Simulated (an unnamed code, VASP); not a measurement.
**Two plane-wave programs on Ta3N4**

```
Ta N
1.0
     4.29054    0.00000    0.00000
     0.00000    4.29054    0.00000
     0.00000    0.00000    5.52985
Ta N
3 4
Direct
  0.00000 0.00000 0.00000
  0.00000 0.00000 0.50000
  0.50000 0.50000 0.00000
  0.24432 0.24432 0.24802
  0.75568 0.75568 0.24802
  0.75568 0.24432 0.75198
  0.24432 0.75568 0.75198
```

Change from the starting cell: species swapped into the Ti4H3 type (P-42m, No. 111).

Alike in both runs: functional PBE; k mesh 10 × 10 × 8; occupations gaussian, width 0.1 eV; no spin polarisation.

The unnamed code relaxed the structure, and its values are those at the end. VASP's run is a single point on that final structure, the one shown.

|  | VASP | unnamed code |
| --- | --- | --- |
| version | VASP 6.6.1 | unnamed code |
| potentials or method | VASP PAW PBE potentials, release 64 (Ta_pv, N) | scalar-relativistic, plane waves, PAW |
| plane-wave cutoff (eV) | 520 | 420 |
| valence electrons in the cell | 53 | 59 |

|  | VASP | unnamed code | unnamed code less VASP |
| --- | --- | --- | --- |
| gap on the k mesh at the Fermi level (eV) | none | none | - |
| pressure (GPa) | 0.6 | 0.0 | -0.56 |
| rms of the force components (eV/Å) | 0.023 | 0.000 | -0.0226 |

A gap of «none» marks a metal or a gap that the smearing closes. With one functional, cell and mesh, what is left measures potentials, basis and numerics. VASP's potentials hold 53 valence electrons a cell and the unnamed code's 59, so a difference there can come from the potentials and not from the codes.

Neither program's run includes spin-orbit coupling.

Run times:

|  | unnamed code | VASP |
| --- | --- | --- |
| wall time | 136 s | not given |
| run on | 1 thread | 1 core |
| processor | Intel Xeon Platinum 8488C (Sapphire Rapids) | AMD EPYC 7R13 (Zen 3) |
| launch command | `dft run input.yaml --threads 1 --pin off --max-ram 2560MiB --backend cpu --events-out ev --progress --plain --runs-dir out` | `mpirun -np 1 vasp_std > vasp.out` |

Each run was timed once on a shared host, so it is rough. The unnamed code's time covers its whole relaxation, of 4 steps. The unnamed code was a development build.
